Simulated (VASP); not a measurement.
# Al in VASP: single point with PBE

Aim: the single point of Al with PBE.

Program: VASP 6.6.1. These are calculated values, not measurements. Logs are shortened: lines on timing, memory, paths and dates and some standing lists are left out, and cuts for length are marked.

### Step 1. The cell of the first run

The cell holds a slab with vacuum, 8 atoms: a = 3.941 Å, b = 3.941 Å, c = 29.940 Å, α = 90.00°, β = 90.00°, γ = 90.00°.

### Step 2. Single point, PBE

INCAR reads:

```
SYSTEM = Al
  ALGO = Normal
  DIPOL = 0.5 0.5 0.695
  EDIFF = 1E-6
  ENCUT = 400
  GGA = PE
  GGA_COMPAT = .False.
  IDIPOL = 3
  ISIF = 2
  ISMEAR = 1
  LASPH = .True.
  LCHARG = .False.
  LDIPOL = .True.
  LREAL = .False.
  LWAVE = .False.
  NBANDS = 22
  NELM = 120
  NELMDL = -8
  PREC = Accurate
  SIGMA = 0.1
```

KPOINTS reads:

```
k-points
0
Gamma
  8 8 1
  0 0 0
```

POSCAR reads:

```
Al
1.0
    3.9414296023      0.0000000000      0.0000000000
    0.0000000000      3.9414296023      0.0000000000
    0.0000000000      0.0000000000     29.9404672720
Al
8
Direct
    0.0000000000      0.0000000000      0.5868983276
    0.5000000000      0.5000000000      0.5966203494
    0.5000000000      0.0000000000      0.6617126690
    0.0000000000      0.5000000000      0.6617126690
    0.0000000000      0.0000000000      0.7294306274
    0.5000000000      0.5000000000      0.7300168045
    0.5000000000      0.0000000000      0.7985243383
    0.0000000000      0.5000000000      0.7985243383
```

Potentials or basis: VASP PAW PBE potentials, release 64 (Al).

Started as:

```
cat potpaw_PBE.64/Al/POTCAR > POTCAR
mpirun -np 1 vasp_std > vasp.out
```

OUTCAR:

```text
SYSTEM = Al
   EDIFF = 1E-6
   ENCUT = 400
   GGA = PE
   ISIF = 2
   ISMEAR = 1
   LASPH = .True.
   LREAL = .False.
   NELM = 120
   NELMDL = -8
   PREC = Accurate

 ion  position               nearest neighbor table
   1  0.000  0.000  0.587-   2 2.80   2 2.80   2 2.80   2 2.80   4 2.98   4 2.98   3 2.98   3 2.98

   2  0.500  0.500  0.597-   3 2.77   4 2.77   3 2.77   4 2.77   1 2.80   1 2.80   1 2.80   1 2.80

   3  0.500  0.000  0.662-   2 2.77   2 2.77   4 2.79   4 2.79   4 2.79   4 2.79   5 2.83   5 2.83
                             6 2.84   6 2.84   1 2.98   1 2.98
   4  0.000  0.500  0.662-   2 2.77   2 2.77   3 2.79   3 2.79   3 2.79   3 2.79   5 2.83   5 2.83
                             6 2.84   6 2.84   1 2.98   1 2.98
   5  0.000  0.000  0.729-   6 2.79   6 2.79   6 2.79   6 2.79   4 2.83   3 2.83   3 2.83   4 2.83
                             7 2.86   8 2.86   7 2.86   8 2.86
   6  0.500  0.500  0.730-   5 2.79   5 2.79   5 2.79   5 2.79   4 2.84   4 2.84   3 2.84   3 2.84
                             7 2.84   8 2.84   8 2.84   7 2.84
   7  0.500  0.000  0.799-   8 2.79   8 2.79   8 2.79   8 2.79   6 2.84   6 2.84   5 2.86   5 2.86

   8  0.000  0.500  0.799-   7 2.79   7 2.79   7 2.79   7 2.79   6 2.84   6 2.84   5 2.86   5 2.86

  LATTYP: Found a simple tetragonal cell.
 ALAT       =     3.9414296023
 C/A-ratio  =     7.5963470855

  Lattice vectors:

 A1 = (   3.9414296023,   0.0000000000,   0.0000000000)
 A2 = (   0.0000000000,   3.9414296023,   0.0000000000)
 A3 = (   0.0000000000,   0.0000000000,  29.9404672720)

Analysis of symmetry for initial positions (statically):
=====================================================================
 Subroutine PRICEL returns:
 Original cell was already a primitive cell.

 Routine SETGRP: Setting up the symmetry group for a
 simple tetragonal supercell.

 Subroutine GETGRP returns: Found  8 space group operations
 (whereof  8 operations were pure point group operations)
 out of a pool of 16 trial point group operations.

The static configuration has the point symmetry C_4v.

Analysis of symmetry for dynamics (positions and initial velocities):
=====================================================================
 Subroutine PRICEL returns:
 Original cell was already a primitive cell.

 Routine SETGRP: Setting up the symmetry group for a
 simple tetragonal supercell.

[... 117 lines left out ...]
   NELECT =      24.0000    total number of electrons
   NUPDOWN=      -1.0000    fix difference up-down
   EMIN   =  10.00;   EMAX   =-10.00  energy-range for DOS
   EFERMI =   0.00;   METHOD = LEGACY
   ISMEAR =     1;   SIGMA  =   0.10  broadening in eV -4-tet -1-fermi 0-gaus
   EFERMI_NEDOS =   21; number of points for ismear=-14 and -15
   IALGO  =     38    algorithm
   IMIX   =      4    mixing-type and parameters
     AMIX     =   0.40;   BMIX     =  1.00
     AMIX_MAG =   1.60;   BMIX_MAG =  1.00
  volume/ion in A,a.u.               =      58.14       392.35
  Fermi-wavevector in a.u.,A,eV,Ry     =   0.609476  1.151742  5.054032  0.371461
  Thomas-Fermi vector in A             =   1.664685
   LORBIT       =      0    0 simple, 1 ext, 2 COOP (PROOUT), +10 PAW based schemes
   GGA     = PE    functional components
   LHFCALC =     F    Hartree Fock is set to
   AEXX    =    0.0000 exact exchange contribution
   IVDW    =     0    specifies the selected vdW correction
   LEPSILON=     F    determine dielectric tensor
   LRPA    =     F    only Hartree local field effects (RPA)
 non-spin polarized calculation
 Methfessel and Paxton  Order N= 1 SIGMA  =   0.10
  energy-cutoff  :      400.00
  volume of cell :      465.12
 maximum number of plane-waves:      8497
 NGX is ok and might be reduce to    28

 dipolmoment           0.000000      0.000000     -0.045484 electrons x Angstroem

 number of electron      24.0000001 magnetization

 dipolmoment           0.000000      0.000000      0.003314 electrons x Angstroem

 Free energy of the ion-electron system (eV)
  ---------------------------------------------------
  ext. energy  EPLUGINS =         0.00000000
  ---------------------------------------------------
  free energy    TOTEN  =       -28.08429152 eV

  energy without entropy =      -28.08007616  energy(sigma->0) =      -28.08288640

 E-fermi :  -0.7349     XC(G=0):  -3.5104

 val. band max:       -0.7839537990   @ k =   0.5000   0.0000   0.0000
 cond. band min:      -0.7310086290   @ k =   0.5000   0.2500   0.0000
 fundamental gap:      0.0529451700
 Fermi energy:        -0.7349126083

 k-point     1 :       0.0000    0.0000    0.0000
  band No.  band energies     occupation
      1     -11.5367      2.00000
      2     -10.1611      2.00000
      3      -8.1179      2.00000
      4      -5.3607      2.00000
      5      -3.0384      2.00000
      6      -3.0051      2.00000
[... 364 lines left out ...]
     21       4.7526      0.00000
     22       5.0108      0.00000

------------------------ aborting loop because EDIFF is reached ----------------------------------------

 vacuum level on the upper side and lower side of the slab       (xc-potential included)        -0.013        -0.049

  FORCE on cell =-STRESS in cart. coord.  units (eV):
  Direction    XX          YY          ZZ          XY          YZ          ZX
  --------------------------------------------------------------------------------------
  -------------------------------------------------------------------------------------
  Total        0.6758815      0.6758815     -0.0209929      0.0000000     -0.0000000      0.0000000
  in kB        2.3281719      2.3281719     -0.0723130      0.0000000     -0.0000000      0.0000000
  external PRESSURE =       1.5280103 kB  Pullay stress =       0.0000000 kB

 VOLUME and BASIS-vectors are now :
 -----------------------------------------------------------------------------
  energy-cutoff  :      400.00
  volume of cell :      465.12
      direct lattice vectors                 reciprocal lattice vectors
     3.941429602  0.000000000  0.000000000     0.253715048  0.000000000  0.000000000
     0.000000000  3.941429602  0.000000000     0.000000000  0.253715048  0.000000000
     0.000000000  0.000000000 29.940467272     0.000000000  0.000000000  0.033399612

 POSITION                                       TOTAL-FORCE (eV/Angst)
 -----------------------------------------------------------------------------------
      0.00000      0.00000     17.57201         0.000000      0.000000      0.351997
      1.97071      1.97071     17.86309        -0.000000     -0.000000     -0.360596
      1.97071      0.00000     19.81199        -0.000000      0.000000     -0.001053
      0.00000      1.97071     19.81199        -0.000000     -0.000000     -0.001053
      0.00000      0.00000     21.83949        -0.000000     -0.000000     -0.005405
      1.97071      1.97071     21.85704        -0.000000      0.000000     -0.014070
      1.97071      0.00000     23.90819        -0.000000      0.000000      0.015090
      0.00000      1.97071     23.90819        -0.000000     -0.000000      0.015090
 -----------------------------------------------------------------------------------
    total drift:                               -0.000000     -0.000000      0.000024

  FREE ENERGIE OF THE ION-ELECTRON SYSTEM (eV)
  ---------------------------------------------------
  free  energy   TOTEN  =       -28.0842915155 eV

  energy  without entropy=      -28.0800761559  energy(sigma->0) =      -28.08288640

 vacuum level on the upper side and lower side of the slab         3.407         3.372
```

OSZICAR:

```text
N       E                     dE             d eps       ncg     rms          rms(c)
DAV:   1     0.743677238799E+02    0.74368E+02   -0.61679E+03   660   0.604E+02
DAV:   2    -0.253257992684E+02   -0.99694E+02   -0.96839E+02   992   0.123E+02
DAV:   3    -0.293125579466E+02   -0.39868E+01   -0.39229E+01   786   0.259E+01
[... 20 lines left out ...]
DAV:  24    -0.280842678825E+02   -0.37471E-04   -0.16772E-06   628   0.340E-03    0.148E-03
DAV:  25    -0.280842851084E+02   -0.17226E-04   -0.10280E-06   656   0.255E-03    0.148E-03
DAV:  26    -0.280842895387E+02   -0.44303E-05   -0.19498E-07   596   0.163E-03    0.666E-04
DAV:  27    -0.280842905795E+02   -0.10408E-05   -0.31612E-08   574   0.726E-04    0.108E-04
DAV:  28    -0.280842915155E+02   -0.93598E-06   -0.21089E-08   534   0.542E-04
   1 F= -.28084292E+02 E0= -.28082886E+02  d E =-.421536E-02
```

Run time: 5.8 min. Hardware: 1 thread of Intel Xeon (Emerald Rapids), shared host; peak memory 0.4 GiB.

What came out:

- Free energy: -28.0843 eV
- Largest force: 0.361 eV/Å
- Band gap on the k mesh: zero (bands 12 and 13 overlap by 2.08 eV)

Forces in eV/Å, atoms in the order of the input:
```
Al   0.000  0.000  0.352
Al   0.000  0.000 -0.361
Al   0.000  0.000 -0.001
Al   0.000  0.000 -0.001
Al   0.000  0.000 -0.005
Al   0.000  0.000 -0.014
Al   0.000  0.000  0.015
Al   0.000  0.000  0.015
```

The gap in the log of VASP goes by the Fermi energy; the results here count the filled bands.